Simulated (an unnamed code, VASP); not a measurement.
**Two plane-wave programs on TePtSe3**

Contents of INCAR:

```
PREC = Accurate
ENCUT = 600
EDIFF = 1E-6
ISMEAR = 0
SIGMA = 0.1
LREAL = F
LASPH = T
NELM = 100
ALGO = Normal
ISIF = 3
LWAVE = F
LCHARG = F
GGA = PE
IBRION = 2
NSW = 100
EDIFFG = -0.01
```

Contents of KPOINTS:

```
regular mesh
0
Gamma
  8 8 8
```

The input POSCAR:

```
TePtSe3
1.0
    4.9614829269      0.0000000000      0.0000000000
    0.0000000000      4.9614829269      0.0000000000
    0.0000000000      0.0000000000      4.9614829269
Te Pt Se
1 1 3
Direct
    0.5000000000      0.5000000000      0.5000000000
    0.0000000000      0.0000000000      0.0000000000
    0.5000000000      0.0000000000      0.0000000000
    0.0000000000      0.5000000000      0.0000000000
    0.0000000000      0.0000000000      0.5000000000
```

Input for the unnamed code:

```yaml
crystal:
  lattice:
    - [4.9614829269, 0.0, 0.0]
    - [0.0, 4.9614829269, 0.0]
    - [0.0, 0.0, 4.9614829269]
  atoms:
    - { symbol: Te, position: [0.5, 0.5, 0.5] }
    - { symbol: Pt, position: [0.0, 0.0, 0.0] }
    - { symbol: Se, position: [0.5, 0.0, 0.0] }
    - { symbol: Se, position: [0.0, 0.5, 0.0] }
    - { symbol: Se, position: [0.0, 0.0, 0.5] }
basis:
  ecutwfc: 420
kpoints:
  mp_grid: { grid: [8, 8, 8] }
hamiltonian:
  xc: pbe
scf:
  occupations: { method: gaussian, width: 0.1 }
output:
  forces: true
  stress: true
  eigenvalues: true
relax:
  adjacent_minimum: "off"
  f_tol: 0.01
  max_steps: 80
  cell: { stress_tol: 0.05 }
```

Alike in both runs: task relaxation of cell and atoms; functional PBE; k mesh 8 × 8 × 8; occupations gaussian, width 0.1 eV; no spin polarisation.

|  | VASP | unnamed code |
| --- | --- | --- |
| version | VASP 6.6.1 | unnamed code |
| potentials or method | VASP PAW PBE potentials, release 64 (Te, Pt, Se) | scalar-relativistic, plane waves, PAW |
| plane-wave cutoff (eV) | 600 | 420 |
| valence electrons in the cell | 34 | 82 |

```tsv
	VASP	unnamed code	unnamed code less VASP
gap on the k mesh at the Fermi level, each at its own relaxed structure (eV)	none	none	-
relaxed volume (Å³/atom)	24.54	24.55	+0.003
relaxed length of the cell vector where the two differ most in proportion (Å)	4.969	4.969	+0.0002
```

A gap of «none» marks a metal or a gap that the smearing closes. VASP's potentials hold 34 valence electrons a cell and the unnamed code's 82, so a difference there can come from the potentials and not from the codes.

Neither program's run includes spin-orbit coupling.

How long it took:

- unnamed code: 25 s of wall time on 1 thread of an Intel Xeon 6975P-C (Granite Rapids), started by `dft run input.yaml --threads 1 --pin off --max-ram 2560MiB --backend cpu --events-out ev --progress --plain --runs-dir out`.

Each run was timed once on a shared host, so it is rough. The unnamed code's time covers its whole relaxation, of 4 steps. The unnamed code was a development build. These times show the scale of the cost.
